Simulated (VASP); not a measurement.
# GeW (F-43m) in VASP: further runs

GeW is run at these levels: PBE; tasks: single point, relaxation of cell and atoms.

All numbers are computed with VASP 6.6.1; they aren't measurements. Logs are shortened: lines on timing, memory, paths and dates and some standing lists are left out, and cuts for length are marked.

## (1) The cell of the first run

Symmetry: F-43m, No. 216, cubic system. Conventional cell: a = 5.350 Å, b = 5.350 Å, c = 5.350 Å, α = 90.00°, β = 90.00°, γ = 90.00°. Within 3.1 Å of Ge (site symmetry -43m) lie 4 W at 2.32 Å. Within 3.1 Å of W (site symmetry -43m) lie 4 Ge at 2.32 Å.

The cell was generated, and may not be a known phase.

## (2) Single point, PBE

INCAR reads:

```
PREC = Accurate
ENCUT = 500
EDIFF = 1E-6
ISMEAR = 0
SIGMA = 0.1
LREAL = F
LASPH = T
NELM = 120
ALGO = Normal
ISIF = 2
LWAVE = F
LCHARG = F
GGA = PE
NBANDS = 21
GGA_COMPAT = F
```

KPOINTS reads:

```
Automatic mesh
0
Gamma
  6 6 6
```

POSCAR reads:

```
GeW
1.0
    0.0000000000      2.6747733200      2.6747733200
    2.6747733200      0.0000000000      2.6747733200
    2.6747733200      2.6747733200      0.0000000000
Ge W
1 1
Direct
    0.7500000000      0.7500000000      0.7500000000
    0.0000000000      0.0000000000      0.0000000000
```

Potentials or basis: VASP PAW PBE potentials, release 64 (Ge_d, W_sv).

The run is started by

```bash
$ cat potpaw_PBE.64/Ge_d/POTCAR potpaw_PBE.64/W_sv/POTCAR > POTCAR
$ mpirun -np 1 vasp_std > vasp.out
```

OUTCAR:

```text
PREC = Accurate
   ENCUT = 500
   EDIFF = 1E-6
   ISMEAR = 0
   LREAL = F
   LASPH = T
   NELM = 120
   ISIF = 2
   GGA = PE

 ion  position               nearest neighbor table
   1  0.750  0.750  0.750-   2 2.32   2 2.32   2 2.32   2 2.32
   2  0.000  0.000  0.000-   1 2.32   1 2.32   1 2.32   1 2.32

  LATTYP: Found a face centered cubic cell.
 ALAT       =     5.3495466400

  Lattice vectors:

 A1 = (   0.0000000000,   2.6747733200,   2.6747733200)
 A2 = (   2.6747733200,   0.0000000000,   2.6747733200)
 A3 = (   2.6747733200,   2.6747733200,   0.0000000000)

Analysis of symmetry for initial positions (statically):
=====================================================================
 Subroutine PRICEL returns:
 Original cell was already a primitive cell.

 Routine SETGRP: Setting up the symmetry group for a
 face centered cubic supercell.

 Subroutine GETGRP returns: Found 24 space group operations
 (whereof 24 operations were pure point group operations)
 out of a pool of 48 trial point group operations.

The static configuration has the point symmetry T_d .

Analysis of symmetry for dynamics (positions and initial velocities):
=====================================================================
 Subroutine PRICEL returns:
 Original cell was already a primitive cell.

 Routine SETGRP: Setting up the symmetry group for a
 face centered cubic supercell.

 Subroutine GETGRP returns: Found 24 space group operations
 (whereof 24 operations were pure point group operations)
 out of a pool of 48 trial point group operations.

The dynamic configuration has the point symmetry T_d .

 Subroutine INISYM returns: Found 24 space group operations
 (whereof 24 operations are pure point group operations),
 and found     1 'primitive' translations

----------------------------------------------------------------------------------------

                                     Primitive cell

  volume of cell :      38.2729

  direct lattice vectors                    reciprocal lattice vectors
     0.000000000  2.674773320  2.674773320    -0.186931728  0.186931728  0.186931728
     2.674773320  0.000000000  2.674773320     0.186931728 -0.186931728  0.186931728
     2.674773320  2.674773320  0.000000000     0.186931728  0.186931728 -0.186931728

  length of vectors
     3.782700705  3.782700705  3.782700705     0.323775251  0.323775251  0.323775251

  position of ions in fractional coordinates (direct lattice)
     0.750000000  0.750000000  0.750000000
     0.000000000  0.000000000  0.000000000

  ion indices of the primitive-cell ions
   primitive index   ion index
                 1           1
                 2           2

----------------------------------------------------------------------------------------

 KPOINTS: Automatic mesh

Automatic generation of k-mesh.
 Grid dimensions read from file:
 generate k-points for:    6    6    6

 Generating k-lattice:

  Cartesian coordinates                     Fractional coordinates (reciprocal lattice)
    -0.031155288  0.031155288  0.031155288     0.166666667  0.000000000  0.000000000
     0.031155288 -0.031155288  0.031155288     0.000000000  0.166666667  0.000000000
     0.031155288  0.031155288 -0.031155288     0.000000000  0.000000000  0.166666667

  Length of vectors
     0.053962542  0.053962542  0.053962542

  Shift w.r.t. Gamma in fractional coordinates (k-lattice)
     0.000000000  0.000000000  0.000000000

 Subroutine IBZKPT returns following result:
 ===========================================

 Found     16 irreducible k-points:

 Following reciprocal coordinates:
            Coordinates               Weight
  0.000000  0.000000  0.000000      1.000000
  0.166667  0.000000  0.000000      8.000000
  0.333333  0.000000  0.000000      8.000000
  0.500000  0.000000  0.000000      4.000000
  0.166667  0.166667  0.000000      6.000000
  0.333333  0.166667  0.000000     24.000000
[... 8 lines left out ...]
 -0.333333  0.333333  0.166667     24.000000
 -0.333333  0.500000  0.166667     12.000000
   k-points           NKPTS =     16   k-points in BZ     NKDIM =     16   number of bands    NBANDS=     21
   number of dos      NEDOS =    301   number of ions     NIONS =      2
   total plane-waves  NPLWV =  21952
   dimension x,y,z NGX =    28 NGY =   28 NGZ =   28
   dimension x,y,z NGXF=    56 NGYF=   56 NGZF=   56
   ions per type =               1   1
   NGX,Y,Z   is equivalent  to a cutoff of  12.31, 12.31, 12.31 a.u.
   NGXF,Y,Z  is equivalent  to a cutoff of  24.61, 24.61, 24.61 a.u.
 SYSTEM =  unknown system
   PREC   = accura    normal or accurate (medium, high low for compatibility)
   ISTART =      0    job   : 0-new  1-cont  2-samecut
   ICHARG =      2    charge: 1-file 2-atom 10-const
   ISPIN  =      1    spin polarized calculation?
   LNONCOLLINEAR =      F non collinear calculations
   LSORBIT =      F    spin-orbit coupling
   LASPH  =      T    aspherical Exc in radial PAW
   ENCUT  =  500.0 eV  36.75 Ry    6.06 a.u.   6.90  6.90  6.90*2*pi/ulx,y,z
   NELM   =    120;   NELMIN=  2; NELMDL= -5     # of ELM steps
   EDIFF  = 0.1E-05   stopping-criterion for ELM
   LREAL  =      F    real-space projection
   EDIFFG = 0.1E-04   stopping-criterion for IOM
   NSW    =      0    number of steps for IOM
   IBRION =     -1    ionic relax: 0-MD 1-quasi-New 2-CG
   NFREE  =      0    steps in history (QN), initial steepest desc. (CG)
   ISIF   =      2    stress and relaxation
   ISYM   =      2    0-nonsym 1-usesym 2-fastsym
   POTIM  = 0.5000    time-step for ionic-motion
   TEBEG  =    0.0;   TEEND  =   0.0 temperature during run
   PSTRESS=    0.0 pullay stress
   NELECT =      28.0000    total number of electrons
   NUPDOWN=      -1.0000    fix difference up-down
   EMIN   =  10.00;   EMAX   =-10.00  energy-range for DOS
   EFERMI =   0.00;   METHOD = LEGACY
   ISMEAR =     0;   SIGMA  =   0.10  broadening in eV -4-tet -1-fermi 0-gaus
   EFERMI_NEDOS =   21; number of points for ismear=-14 and -15
   IALGO  =     38    algorithm
   IMIX   =      4    mixing-type and parameters
     AMIX     =   0.40;   BMIX     =  1.00
     AMIX_MAG =   1.60;   BMIX_MAG =  1.00
  volume/ion in A,a.u.               =      19.14       129.14
  Fermi-wavevector in a.u.,A,eV,Ry     =   1.475131  2.787593 29.606425  2.176011
  Thomas-Fermi vector in A             =   2.589817
   LORBIT       =      0    0 simple, 1 ext, 2 COOP (PROOUT), +10 PAW based schemes
   GGA     = PE    functional components
   LHFCALC =     F    Hartree Fock is set to
   AEXX    =    0.0000 exact exchange contribution
   IVDW    =     0    specifies the selected vdW correction
   LEPSILON=     F    determine dielectric tensor
   LRPA    =     F    only Hartree local field effects (RPA)
 non-spin polarized calculation
 Gauss-broadening in eV      SIGMA  =   0.10
  energy-cutoff  :      500.00
  volume of cell :       38.27
 maximum number of plane-waves:       982
   NGX = 13   NGY = 13   NGZ = 13

 number of electron      27.9999996 magnetization

 Free energy of the ion-electron system (eV)
  ---------------------------------------------------
  ext. energy  EPLUGINS =         0.00000000
  ---------------------------------------------------
  free energy    TOTEN  =       -13.55496426 eV

  energy without entropy =      -13.54076029  energy(sigma->0) =      -13.54786228

 E-fermi :   7.0578     XC(G=0): -11.5484

 val. band max:        7.0205784016   @ k =  -0.3333   0.3333   0.0000
 cond. band min:       7.0631877348   @ k =   0.5000   0.1667   0.0000
 fundamental gap:      0.0426093332
 Fermi energy:         7.0578089393

 k-point     1 :       0.0000    0.0000    0.0000
  band No.  band energies     occupation
      1     -66.8387      2.00000
      2     -31.1600      2.00000
      3     -31.1600      2.00000
      4     -31.1600      2.00000
      5     -16.6997      2.00000
      6     -16.6997      2.00000
[... 13 lines left out ...]
     20      17.7631      0.00000
     21      17.7631      0.00000

 k-point     2 :       0.1667    0.0000    0.0000
  band No.  band energies     occupation
      1     -66.8382      2.00000
      2     -31.1754      2.00000
      3     -31.1620      2.00000
      4     -31.1620      2.00000
      5     -16.7107      2.00000
      6     -16.7074      2.00000
[... 13 lines left out ...]
     20      16.3262      0.00000
     21      17.4856      0.00000

 k-point     3 :       0.3333    0.0000    0.0000
  band No.  band energies     occupation
      1     -66.8373      2.00000
      2     -31.2061      2.00000
      3     -31.1659      2.00000
      4     -31.1659      2.00000
      5     -16.7328      2.00000
      6     -16.7133      2.00000
[... 13 lines left out ...]
     20      17.5376      0.00000
     21      18.7018      0.00000

 k-point     4 :       0.5000    0.0000    0.0000
  band No.  band energies     occupation
      1     -66.8368      2.00000
      2     -31.2213      2.00000
      3     -31.1678      2.00000
      4     -31.1678      2.00000
      5     -16.7438      2.00000
      6     -16.7145      2.00000
[... 13 lines left out ...]
     20      19.4948      0.00000
     21      19.4972      0.00000

 k-point     5 :       0.1667    0.1667    0.0000
  band No.  band energies     occupation
      1     -66.8381      2.00000
      2     -31.1758      2.00000
      3     -31.1650      2.00000
      4     -31.1650      2.00000
      5     -16.7192      2.00000
      6     -16.7051      2.00000
[... 13 lines left out ...]
     20      15.3986      0.00000
     21      18.0225      0.00000
[... 190 lines left out ...]
     20      17.3212      0.00000
     21      21.0544      0.00000

 k-point    14 :       0.5000    0.3333    0.1667
  band No.  band energies     occupation
      1     -66.8366      2.00000
      2     -31.2069      2.00000
      3     -31.1837      2.00000
      4     -31.1725      2.00000
      5     -16.7377      2.00000
      6     -16.7241      2.00000
[... 13 lines left out ...]
     20      16.8220      0.00000
     21      18.5795      0.00000

 k-point    15 :      -0.3333    0.3333    0.1667
  band No.  band energies     occupation
      1     -66.8363      2.00000
      2     -31.2087      2.00000
      3     -31.1917      2.00000
      4     -31.1754      2.00000
      5     -16.7393      2.00000
      6     -16.7319      2.00000
[... 13 lines left out ...]
     20      18.3832      0.00000
     21      19.0036      0.00000

 k-point    16 :      -0.3333    0.5000    0.1667
  band No.  band energies     occupation
      1     -66.8362      2.00000
      2     -31.2121      2.00000
      3     -31.1898      2.00000
      4     -31.1801      2.00000
      5     -16.7430      2.00000
      6     -16.7289      2.00000
[... 13 lines left out ...]
     20      17.4517      0.00000
     21      19.3138      0.00000

------------------------ aborting loop because EDIFF is reached ----------------------------------------

  FORCE on cell =-STRESS in cart. coord.  units (eV):
  Direction    XX          YY          ZZ          XY          YZ          ZX
  --------------------------------------------------------------------------------------
  -------------------------------------------------------------------------------------
  Total        7.3086921      7.3086921      7.3086921      0.0000000      0.0000000      0.0000000
  in kB      305.9562329    305.9562329    305.9562329      0.0000000      0.0000000      0.0000000
  external PRESSURE =     305.9562329 kB  Pullay stress =       0.0000000 kB

 VOLUME and BASIS-vectors are now :
 -----------------------------------------------------------------------------
  energy-cutoff  :      500.00
  volume of cell :       38.27
      direct lattice vectors                 reciprocal lattice vectors
     0.000000000  2.674773320  2.674773320    -0.186931728  0.186931728  0.186931728
     2.674773320  0.000000000  2.674773320     0.186931728 -0.186931728  0.186931728
     2.674773320  2.674773320  0.000000000     0.186931728  0.186931728 -0.186931728

 POSITION                                       TOTAL-FORCE (eV/Angst)
 -----------------------------------------------------------------------------------
      4.01216      4.01216      4.01216         0.000000      0.000000      0.000000
      0.00000      0.00000      0.00000        -0.000000     -0.000000     -0.000000
 -----------------------------------------------------------------------------------
    total drift:                               -0.000003     -0.000003     -0.000002

  FREE ENERGIE OF THE ION-ELECTRON SYSTEM (eV)
  ---------------------------------------------------
  free  energy   TOTEN  =       -13.5549642636 eV

  energy  without entropy=      -13.5407602915  energy(sigma->0) =      -13.54786228
```

It took 16 s on 1 thread of Intel Xeon (Emerald Rapids), shared host; peak memory 0.16 GiB.

What came out:

* Free energy: -13.5550 eV
* Pressure: 30.6 GPa
* Band gap on the k mesh: zero (bands 14 and 15 overlap by 0.66 eV)

Caveat: the cell stands under pressure; spin-orbit coupling is left out, which moves the levels of the heavy elements.

## (3) Relaxation of cell and atoms, PBE

INCAR reads:

```
SYSTEM = GeW
PREC = Accurate ; ENCUT = 500
EDIFF = 1E-7 ; ISMEAR = 0
SIGMA = 0.1 ; LREAL = .False.
LASPH = .True. ; NELM = 120
ALGO = Normal ; ISIF = 3
LWAVE = .False. ; LCHARG = .False.
GGA = PE ; IBRION = 2
NSW = 90 ; EDIFFG = -0.04
GGA_COMPAT = .False. ; NELMIN = 4
```

KPOINTS reads:

```
Automatic mesh
0
Gamma
  6 6 6
  0 0 0
```

POSCAR is that of step 2.

Potentials or basis: VASP PAW PBE potentials, release 64 (Ge_d, W_sv).

The run is started by

```bash
$ cat potpaw_PBE.64/Ge_d/POTCAR potpaw_PBE.64/W_sv/POTCAR > POTCAR
$ mpirun -np 1 vasp_std > vasp.out
```

OUTCAR:

```text
SYSTEM = GeW
   PREC = Accurate
   ENCUT = 500
   EDIFF = 1E-7
   ISMEAR = 0
   LREAL = .False.
   LASPH = .True.
   NELM = 120
   ISIF = 3
   GGA = PE
   IBRION = 2
   NSW = 90
   EDIFFG = -0.04
   NELMIN = 4

 ion  position               nearest neighbor table
   1  0.750  0.750  0.750-   2 2.32   2 2.32   2 2.32   2 2.32
   2  0.000  0.000  0.000-   1 2.32   1 2.32   1 2.32   1 2.32

  LATTYP: Found a face centered cubic cell.
 ALAT       =     5.3495466400

  Lattice vectors:

 A1 = (   0.0000000000,   2.6747733200,   2.6747733200)
 A2 = (   2.6747733200,   0.0000000000,   2.6747733200)
 A3 = (   2.6747733200,   2.6747733200,   0.0000000000)

Analysis of symmetry for initial positions (statically):
=====================================================================
 Subroutine PRICEL returns:
 Original cell was already a primitive cell.

 Routine SETGRP: Setting up the symmetry group for a
 face centered cubic supercell.

 Subroutine GETGRP returns: Found 24 space group operations
 (whereof 24 operations were pure point group operations)
 out of a pool of 48 trial point group operations.

The static configuration has the point symmetry T_d .

Analysis of symmetry for dynamics (positions and initial velocities):
[... 154 lines left out ...]

  FORCE on cell =-STRESS in cart. coord.  units (eV):
  Direction    XX          YY          ZZ          XY          YZ          ZX
  --------------------------------------------------------------------------------------
  -------------------------------------------------------------------------------------
  Total        7.2963721      7.2963721      7.2963721      0.0000000     -0.0000000      0.0000000
  in kB      305.4404938    305.4404938    305.4404938      0.0000000     -0.0000000      0.0000000
  external PRESSURE =     305.4404938 kB  Pullay stress =       0.0000000 kB
[... 23 lines left out ...]
--------------------------------------- Ionic step        2  -------------------------------------------

 number of electron      28.0000032 magnetization

 E-fermi :   2.7985     XC(G=0):  -9.1980

 val. band max:        2.7930712087   @ k =   0.0000   0.0000   0.0000
 cond. band min:       2.8127959919   @ k =   0.5000   0.5000   0.0000
 fundamental gap:      0.0197247832
 Fermi energy:         2.7985022297

 k-point     1 :       0.0000    0.0000    0.0000
  band No.  band energies     occupation
      1     -71.6462      2.00000
      2     -35.7687      2.00000
      3     -35.7687      2.00000
      4     -35.7687      2.00000
      5     -20.8410      2.00000
      6     -20.8410      2.00000
[... 432 lines left out ...]
--------------------------------------- Ionic step        5  -------------------------------------------

 number of electron      27.9999991 magnetization

 Free energy of the ion-electron system (eV)
  ---------------------------------------------------
  ext. energy  EPLUGINS =         0.00000000
  ---------------------------------------------------
  free energy    TOTEN  =       -14.20998479 eV

  energy without entropy =      -14.19450023  energy(sigma->0) =      -14.20224251

 E-fermi :   5.1381     XC(G=0): -10.5766

 val. band max:        5.0966828129   @ k =   0.0000   0.0000   0.0000
 cond. band min:       5.1418825964   @ k =  -0.3333   0.3333   0.0000
 fundamental gap:      0.0451997835
 Fermi energy:         5.1381387045

 k-point     1 :       0.0000    0.0000    0.0000
  band No.  band energies     occupation
      1     -69.0102      2.00000
      2     -33.2200      2.00000
      3     -33.2200      2.00000
      4     -33.2200      2.00000
      5     -18.4501      2.00000
      6     -18.4501      2.00000
[... 354 lines left out ...]
  FREE ENERGIE OF THE ION-ELECTRON SYSTEM (eV)
  ---------------------------------------------------
  free  energy   TOTEN  =       -14.2099847874 eV

  energy  without entropy=      -14.1945002269  energy(sigma->0) =      -14.20224251

 reached required accuracy - stopping structural energy minimisation
```

Wall time 2.1 min (1 thread of Intel Xeon 8481C, shared host); peak memory 0.16 GiB.

What came out:

```
Free energy                           : -14.2100 eV
Relaxed volume                        : 23.19 Å³/atom
Relaxed cell                          : a = 4.033 Å, b = 4.033 Å, c = 4.033 Å, α = 60.00°, β = 60.00°, γ = 60.00°
Space group after relaxing (to 0.1 Å) : F-43m (No. 216)
Energy gained by relaxing             : 327.5 meV/atom
Ionic steps                           : 5
Pressure after relaxing               : 0.1 GPa
Band gap on the k mesh                : zero (bands 14 and 15 overlap by 0.46 eV)
```

The path:
```tsv
step	energy change (eV)	largest force (eV/Å)	pressure (GPa)	volume (Å³)
1	0.0000	0.0000	30.54	38.27
2	0.3740	0.0000	-15.80	62.25
3	-0.6522	0.0000	-1.39	47.04
4	-0.6549	0.0000	-0.34	46.55
5	-0.6550	0.0000	0.06	46.37
```

Final structure:
```
Ge W
1.0
     0.00000    2.85152    2.85152
     2.85152    0.00000    2.85152
     2.85152    2.85152    0.00000
Ge W
1 1
Direct
  0.75000 0.75000 0.75000
  0.00000 0.00000 0.00000
```

Caveat: the volume moved by over 15 % at a fixed basis, so the end points are rough; spin-orbit coupling is left out, which moves the levels of the heavy elements.

(Continued in part 2 of 2.)

The gap in the log of VASP goes by the Fermi energy; the results here count the filled bands.